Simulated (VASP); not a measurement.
# SiSeS in VASP: further runs

Runs on SiSeS. Level: LDA. Tasks: relaxation of cell and atoms, single point.

Everything below comes from runs of VASP 6.6.1. Logs are shortened: lines on timing, memory, paths and dates and some standing lists are left out, and cuts for length are marked.

**1. The cell of the first run**

The cell holds a slab with vacuum, 3 atoms: a = 3.342 Å, b = 3.342 Å, c = 29.344 Å, α = 90.00°, β = 90.00°, γ = 120.00°.

**2. Relaxation of cell and atoms, LDA**

INCAR reads:

```
SYSTEM = SiSeS
PREC = Accurate
ENCUT = 500
EDIFF = 1E-7
ISMEAR = -1
SIGMA = 0.02
LREAL = .FALSE.
LASPH = .TRUE.
NELM = 120
ALGO = Normal
ISIF = 3
LWAVE = .FALSE.
LCHARG = .FALSE.
LDIPOL = .TRUE.
IDIPOL = 3
DIPOL = 0.5 0.5 0.375
GGA = CA
IBRION = 2
NSW = 32
EDIFFG = -0.01
GGA_COMPAT = .FALSE.
NELMIN = 4
NELMDL = -8
```

KPOINTS reads:

```
regular mesh
0
G
  12 12 1
  0 0 0
```

POSCAR reads:

```
SiSeS
1.0
    3.3420022604      0.0000000000      0.0000000000
   -1.6710011302      2.8942588570      0.0000000000
    0.0000000000      0.0000000000     29.3440000000
Si S Se
1 1 1
Direct
    0.0000000000      0.0000000000      0.3765722967
    0.3333333333      0.6666666667      0.4206449186
    0.6666666667      0.3333333333      0.3273738424
```

Potentials or basis: VASP PAW LDA potentials, release 64 (Si, S, Se).

The run is started by

```sh
$ cat potpaw_LDA.64/Si/POTCAR potpaw_LDA.64/S/POTCAR potpaw_LDA.64/Se/POTCAR > POTCAR
$ mpirun -np 1 vasp_std > vasp.out
```

OUTCAR:

```text
SYSTEM = SiSeS
   PREC = Accurate
   ENCUT = 500
   EDIFF = 1E-7
   ISMEAR = -1
   LREAL = .FALSE.
   LASPH = .TRUE.
   NELM = 120
   ISIF = 3
   GGA = CA
   IBRION = 2
   NSW = 32
   EDIFFG = -0.01
   NELMIN = 4
   NELMDL = -8

 ion  position               nearest neighbor table
   1  0.000  0.000  0.377-   2 2.32   2 2.32   2 2.32   3 2.41   3 2.41   3 2.41
   2  0.333  0.667  0.421-   1 2.32   1 2.32   1 2.32
   3  0.667  0.333  0.327-   1 2.41   1 2.41   1 2.41

  LATTYP: Found a hexagonal cell.
 ALAT       =     3.3420022604
 C/A-ratio  =     8.7803650966

  Lattice vectors:

 A1 = (   3.3420022604,   0.0000000000,   0.0000000000)
 A2 = (  -1.6710011302,   2.8942588570,   0.0000000000)
 A3 = (   0.0000000000,   0.0000000000,  29.3440000000)

Analysis of symmetry for initial positions (statically):
=====================================================================
 Subroutine PRICEL returns:
 Original cell was already a primitive cell.

 Routine SETGRP: Setting up the symmetry group for a
 hexagonal supercell.

 Subroutine GETGRP returns: Found  6 space group operations
 (whereof  6 operations were pure point group operations)
 out of a pool of 24 trial point group operations.

The static configuration has the point symmetry C_3v.

Analysis of symmetry for dynamics (positions and initial velocities):
=====================================================================
 Subroutine PRICEL returns:
 Original cell was already a primitive cell.

 Routine SETGRP: Setting up the symmetry group for a
 hexagonal supercell.

 Subroutine GETGRP returns: Found  6 space group operations
 (whereof  6 operations were pure point group operations)
 out of a pool of 24 trial point group operations.

The dynamic configuration has the point symmetry C_3v.

 Subroutine INISYM returns: Found  6 space group operations
 (whereof  6 operations are pure point group operations),
 and found     1 'primitive' translations

----------------------------------------------------------------------------------------

                                     Primitive cell

  volume of cell :     283.8334

  direct lattice vectors                    reciprocal lattice vectors
     3.342002260  0.000000000  0.000000000     0.299221820  0.172755799  0.000000000
    -1.671001130  2.894258857  0.000000000     0.000000000  0.345511597  0.000000000
     0.000000000  0.000000000 29.344000000     0.000000000  0.000000000  0.034078517

  length of vectors
     3.342002260  3.342002260 29.344000000     0.345511597  0.345511597  0.034078517

  position of ions in fractional coordinates (direct lattice)
     0.000000000  0.000000000  0.376572297
     0.333333333  0.666666667  0.420644919
     0.666666667  0.333333333  0.327373842

  ion indices of the primitive-cell ions
   primitive index   ion index
                 1           1
                 2           2
                 3           3

----------------------------------------------------------------------------------------

 KPOINTS: regular mesh

Automatic generation of k-mesh.
 Grid dimensions read from file:
 generate k-points for:   12   12    1

 Generating k-lattice:

  Cartesian coordinates                     Fractional coordinates (reciprocal lattice)
     0.024935152  0.014396317  0.000000000     0.083333333  0.000000000  0.000000000
     0.000000000  0.028792633  0.000000000     0.000000000  0.083333333  0.000000000
     0.000000000  0.000000000  0.034078517     0.000000000  0.000000000  1.000000000

  Length of vectors
     0.028792633  0.028792633  0.034078517

  Shift w.r.t. Gamma in fractional coordinates (k-lattice)
     0.000000000  0.000000000  0.000000000

 Subroutine IBZKPT returns following result:
 ===========================================

 Found     19 irreducible k-points:

 Following reciprocal coordinates:
            Coordinates               Weight
  0.000000  0.000000  0.000000      1.000000
  0.083333  0.000000  0.000000      6.000000
  0.166667  0.000000  0.000000      6.000000
  0.250000 -0.000000  0.000000      6.000000
  0.333333  0.000000  0.000000      6.000000
  0.416667 -0.000000  0.000000      6.000000
[... 11 lines left out ...]
  0.333333  0.250000  0.000000     12.000000
  0.333333  0.333333  0.000000      2.000000
   k-points           NKPTS =     19   k-points in BZ     NKDIM =     19   number of bands    NBANDS=     12
   number of dos      NEDOS =    301   number of ions     NIONS =      3
   total plane-waves  NPLWV = 124416
   dimension x,y,z NGX =    24 NGY =   24 NGZ =  216
   dimension x,y,z NGXF=    48 NGYF=   48 NGZF=  432
   ions per type =               1   1   1
   NGX,Y,Z   is equivalent  to a cutoff of  11.94, 11.94, 12.24 a.u.
   NGXF,Y,Z  is equivalent  to a cutoff of  23.88, 23.88, 24.47 a.u.
 SYSTEM =  SiSeS
   PREC   = accura    normal or accurate (medium, high low for compatibility)
   ISTART =      0    job   : 0-new  1-cont  2-samecut
   ICHARG =      2    charge: 1-file 2-atom 10-const
   ISPIN  =      1    spin polarized calculation?
   LNONCOLLINEAR =      F non collinear calculations
   LSORBIT =      F    spin-orbit coupling
   LASPH  =      T    aspherical Exc in radial PAW
   ENCUT  =  500.0 eV  36.75 Ry    6.06 a.u.   6.09  6.09 53.50*2*pi/ulx,y,z
   NELM   =    120;   NELMIN=  4; NELMDL= -8     # of ELM steps
   EDIFF  = 0.1E-06   stopping-criterion for ELM
   LREAL  =      F    real-space projection
   EDIFFG = -.1E-01   stopping-criterion for IOM
   NSW    =     32    number of steps for IOM
   IBRION =      2    ionic relax: 0-MD 1-quasi-New 2-CG
   NFREE  =      1    steps in history (QN), initial steepest desc. (CG)
   ISIF   =      3    stress and relaxation
   ISYM   =      2    0-nonsym 1-usesym 2-fastsym
   POTIM  = 0.5000    time-step for ionic-motion
   TEBEG  =    0.0;   TEEND  =   0.0 temperature during run
   PSTRESS=    0.0 pullay stress
   NELECT =      16.0000    total number of electrons
   NUPDOWN=      -1.0000    fix difference up-down
   EMIN   =  10.00;   EMAX   =-10.00  energy-range for DOS
   EFERMI =   0.00;   METHOD = LEGACY
   ISMEAR =    -1;   SIGMA  =   0.02  broadening in eV -4-tet -1-fermi 0-gaus
   EFERMI_NEDOS =   21; number of points for ismear=-14 and -15
   IALGO  =     38    algorithm
   IMIX   =      4    mixing-type and parameters
     AMIX     =   0.40;   BMIX     =  1.00
     AMIX_MAG =   1.60;   BMIX_MAG =  1.00
  volume/ion in A,a.u.               =      94.61       638.47
  Fermi-wavevector in a.u.,A,eV,Ry     =   0.627712  1.186203  5.360998  0.394022
  Thomas-Fermi vector in A             =   1.689406
   LORBIT       =      0    0 simple, 1 ext, 2 COOP (PROOUT), +10 PAW based schemes
   GGA     = CA    functional components
   LHFCALC =     F    Hartree Fock is set to
   AEXX    =    0.0000 exact exchange contribution
   IVDW    =     0    specifies the selected vdW correction
   LEPSILON=     F    determine dielectric tensor
   LRPA    =     F    only Hartree local field effects (RPA)
 conjugate gradient relaxation of ions
 non-spin polarized calculation
  energy-cutoff  :      500.00
  volume of cell :      283.83
 maximum number of plane-waves:      7290
   NGX = 13   NGY = 13   NGZ =107

--------------------------------------- Ionic step        1  -------------------------------------------

 number of electron      16.0000000 magnetization

 Free energy of the ion-electron system (eV)
  ---------------------------------------------------
  ext. energy  EPLUGINS =         0.00000000
  ---------------------------------------------------
  free energy    TOTEN  =       -16.14106399 eV

  energy without entropy =      -16.14106394  energy(sigma->0) =      -16.14106396

------------------------ aborting loop because EDIFF is reached ----------------------------------------

  FORCE on cell =-STRESS in cart. coord.  units (eV):
  Direction    XX          YY          ZZ          XY          YZ          ZX
  --------------------------------------------------------------------------------------
  -------------------------------------------------------------------------------------
  Total        0.0623025      0.0623025      0.0365077      0.0000000      0.0000000      0.0000000
  in kB        0.3516842      0.3516842      0.2060780      0.0000000      0.0000000      0.0000000
  external PRESSURE =       0.3031488 kB  Pullay stress =       0.0000000 kB
[... 59 lines left out ...]
  energy  without entropy=      -16.1410865019  energy(sigma->0) =      -16.14108654

--------------------------------------- Ionic step        3  -------------------------------------------

 number of electron      16.0000000 magnetization

 dipolmoment           0.000000      0.000000      0.014000 electrons x Angstroem

 Free energy of the ion-electron system (eV)
  ---------------------------------------------------
  ext. energy  EPLUGINS =         0.00000000
  ---------------------------------------------------
  free energy    TOTEN  =       -16.14115546 eV

  energy without entropy =      -16.14115540  energy(sigma->0) =      -16.14115543

 E-fermi :  -3.3624     XC(G=0):  -2.3822

 val. band max:       -3.6349400757   @ k =   0.0833   0.0000   0.0000
 cond. band min:      -3.1051005793   @ k =   0.5000  -0.0000   0.0000
 fundamental gap:      0.5298394964
 Fermi energy:        -3.3624198422

 k-point     1 :       0.0000    0.0000    0.0000
  band No.  band energies     occupation
      1     -19.3328      2.00000
      2     -16.9418      2.00000
      3      -9.7922      2.00000
      4      -5.3964      2.00000
      5      -4.9140      2.00000
      6      -4.9140      2.00000
      7      -3.6743      2.00000
      8      -3.6743      2.00000
      9      -0.8448      0.00000
     10       0.3070      0.00000
     11       0.9094      0.00000
     12       0.9094      0.00000
[... 256 lines left out ...]
 k-point    19 :       0.3333    0.3333    0.0000
  band No.  band energies     occupation
      1     -16.0456      2.00000
      2     -15.9452      2.00000
      3     -12.2509      2.00000
      4      -9.1246      2.00000
      5      -8.7768      2.00000
      6      -8.4818      2.00000
      7      -5.2804      2.00000
      8      -5.0472      2.00000
      9      -1.3958      0.00000
     10       1.9692      0.00000
     11       2.1291      0.00000
     12       3.2341      0.00000

------------------------ aborting loop because EDIFF is reached ----------------------------------------

 vacuum level on the upper side and lower side of the slab       (xc-potential included)         0.098        -0.166

  FORCE on cell =-STRESS in cart. coord.  units (eV):
  Direction    XX          YY          ZZ          XY          YZ          ZX
  --------------------------------------------------------------------------------------
  -------------------------------------------------------------------------------------
  Total        0.0010924      0.0010924     -0.0205225      0.0000000      0.0000000     -0.0000000
  in kB        0.0061577      0.0061577     -0.1156847      0.0000000      0.0000000     -0.0000000
  external PRESSURE =      -0.0344564 kB  Pullay stress =       0.0000000 kB

 VOLUME and BASIS-vectors are now :
 -----------------------------------------------------------------------------
  energy-cutoff  :      500.00
  volume of cell :      284.23
      direct lattice vectors                 reciprocal lattice vectors
     3.343793216  0.000000000  0.000000000     0.299061555  0.172663270 -0.000000000
    -1.671896608  2.895809870  0.000000000    -0.000000000  0.345326539 -0.000000000
     0.000000000  0.000000000 29.353214594     0.000000000 -0.000000000  0.034067819
[... 9 lines left out ...]
  FREE ENERGIE OF THE ION-ELECTRON SYSTEM (eV)
  ---------------------------------------------------
  free  energy   TOTEN  =       -16.1411554641 eV

  energy  without entropy=      -16.1411554023  energy(sigma->0) =      -16.14115543

 reached required accuracy - stopping structural energy minimisation

 vacuum level on the upper side and lower side of the slab         2.349         2.085
```

It took 5.9 min on 1 thread of Intel Xeon 8481C, shared host; peak memory 0.32 GiB.

Results:

* Free energy: -16.1412 eV
* Relaxed cell: a = 3.344 Å, b = 3.344 Å, c = 29.353 Å, α = 90.00°, β = 90.00°, γ = 120.00°
* Space group after relaxing (to 0.1 Å): P3m1 (No. 156)
* Energy gained by relaxing: 0.0 meV/atom
* Ionic steps: 3
* Largest force after relaxing: 0.005 eV/Å
* Band gap on the k mesh: 0.53 eV (least direct gap 1.36 eV)

Forces on the atoms (eV/Å):
```
Si   0.000  0.000  0.004
S    0.000  0.000 -0.005
Se   0.000  0.000  0.001
```

Final structure:
```yaml
crystal:
  lattice:
    - [3.34379, 0.00000, 0.00000]
    - [-1.67190, 2.89581, 0.00000]
    - [0.00000, 0.00000, 29.35321]
  atoms:
    - { symbol: Si, position: [0.00000, 0.00000, 0.37661] }
    - { symbol: S, position: [0.33333, 0.66667, 0.42064] }
    - { symbol: Se, position: [0.66667, 0.33333, 0.32734] }
```

Levels at points of the mesh, in eV from the valence-band top:
| k point | band 4 | band 5 | band 6 | band 7 | band 8 | band 9 | band 10 | band 11 | band 12 |
| --- | --- | --- | --- | --- | --- | --- | --- | --- | --- |
| (0.00, 0.00, 0.00) | -1.76 | -1.28 | -1.28 | -0.04 | -0.04 | 2.79 | 3.94 | 4.54 | 4.54 |
| (0.50, 0.00, 0.00) | -6.24 | -3.41 | -3.11 | -1.50 | -0.83 | 0.53 | 4.20 | 4.76 | 5.65 |

Caveat: the relaxation moved the vacuum too, so the length across it says nothing of the material; semilocal functionals underestimate gaps, and a narrow one can read as zero.

(Continued in part 2 of 2.)
